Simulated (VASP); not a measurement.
Set up this calculation in VASP 6.6.1, as the native input.

- Task: single point
- Functional: LDA
- Potentials or basis: VASP PAW LDA potentials, release 64 (Ti_sv, As)
- Cutoff: 500 eV
- k mesh: 12 × 12 × 12
- Occupations: gaussian, width 0.05 eV
- Spin: no spin polarisation
- Dipole correction: no
- Further INCAR settings: ALGO = Normal; EDIFF = 1e-06; NBANDS = 16

The structure of TiAs lies in POSCAR:

```
TiAs
1.0
    0.0000000000      2.8807752709      2.8807752709
    2.8807752709      0.0000000000      2.8807752709
    2.8807752709      2.8807752709      0.0000000000
Ti As
1 1
Direct
    0.0000000000      0.0000000000      0.0000000000
    0.2500000000      0.2500000000      0.2500000000
```

One way to write it, as run:

INCAR

```
SYSTEM = TiAs
PREC = Accurate
ENCUT = 500
EDIFF = 1E-6
ISMEAR = 0
SIGMA = 0.05
LREAL = .FALSE.
LASPH = .TRUE.
NELM = 120
ALGO = Normal
ISIF = 2
LWAVE = .FALSE.
LCHARG = .TRUE.
LELF = .TRUE.
LVHAR = .TRUE.
NBANDS = 16
GGA_COMPAT = .FALSE.
```

KPOINTS

```
Automatic mesh
0
G
  12 12 12
  0 0 0
```

Potentials or basis: VASP PAW LDA potentials, release 64 (Ti_sv, As).

Run with:

```console
$ cat potpaw_LDA.64/Ti_sv/POTCAR potpaw_LDA.64/As/POTCAR > POTCAR
$ mpirun -np 1 vasp_std > vasp.out
```

Results of the run:

- Pressure: -4.8 GPa
- Band gap on the k mesh: zero (an odd number of electrons rules out a gap without spin polarisation)

Caveat: the cell stands under tension; an odd number of electrons without spin polarisation forces a metal; a magnetic or distorted state may lie lower.

It took 74 s on 1 thread of Intel(R) Xeon(R) Processor (Emerald Rapids), on a shared host, peak memory 0.18 GiB.
